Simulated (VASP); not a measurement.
ScAl:

```
Sc Al
1.0
     3.38272    0.00000    0.00000
     0.00000    3.38272    0.00000
     0.00000    0.00000    3.38272
Sc Al
1 1
Direct
  0.50000 0.50000 0.50000
  0.00000 0.00000 0.00000
```

- Program: VASP 6.6.1
- Task: relaxation of cell and atoms
- Functional: LDA
- Potentials or basis: VASP PAW LDA potentials, release 64 (Sc_sv, Al)
- Cutoff: 500 eV
- k mesh: 12 × 12 × 12
- Occupations: fermi-dirac, width 0.15 eV
- Spin: no spin polarisation

At the start: pressure -4.7 GPa; volume 19.35 Å³/atom.

**Question.** How do energy, volume and symmetry change on relaxing?

**Answer.** Over 15 steps the energy falls by 18.2 meV/atom and the volume is 18.18 Å³/atom (-6.1 %); space group Pm-3m (No. 221, to 0.1 Å) before and after.

The path:
```
step  energy change (eV)  largest force (eV/Å)  pressure (GPa)  volume (Å³)
   1              0.0000                0.0000           -4.72        38.71
   2             -0.0321                0.0000            1.89        35.60
   3             -0.0365                0.0000            0.01        36.36
   4             -0.0365                0.0000           -0.10        36.40
   5             -0.0365                0.0000           -0.10        36.40
   6             -0.0365                0.0000           -0.09        36.40
   7             -0.0365                0.0000           -0.09        36.40
   8             -0.0365                0.0000           -0.09        36.40
   9             -0.0365                0.0000           -0.09        36.40
  10             -0.0365                0.0000           -0.09        36.40
  11             -0.0365                0.0000           -0.08        36.40
  12             -0.0365                0.0000           -0.08        36.39
  13             -0.0365                0.0000           -0.07        36.39
  14             -0.0365                0.0000           -0.05        36.38
  15             -0.0365                0.0000            0.00        36.36
```

Final structure:
```
CELL_PARAMETERS angstrom
3.31293 0.00000 0.00000
0.00000 3.31293 0.00000
0.00000 0.00000 3.31293
ATOMIC_POSITIONS crystal
Sc 0.50000 0.50000 0.50000
Al 0.00000 0.00000 0.00000
```

Run time: the LDA cell relaxation behind this (2 atoms in its input) took 3.2 min (wall time) on one MPI rank of virtual AMD Turin. Launch command: `mpirun -np 1 vasp_std > vasp.out`. The host was shared, so the time is rough.
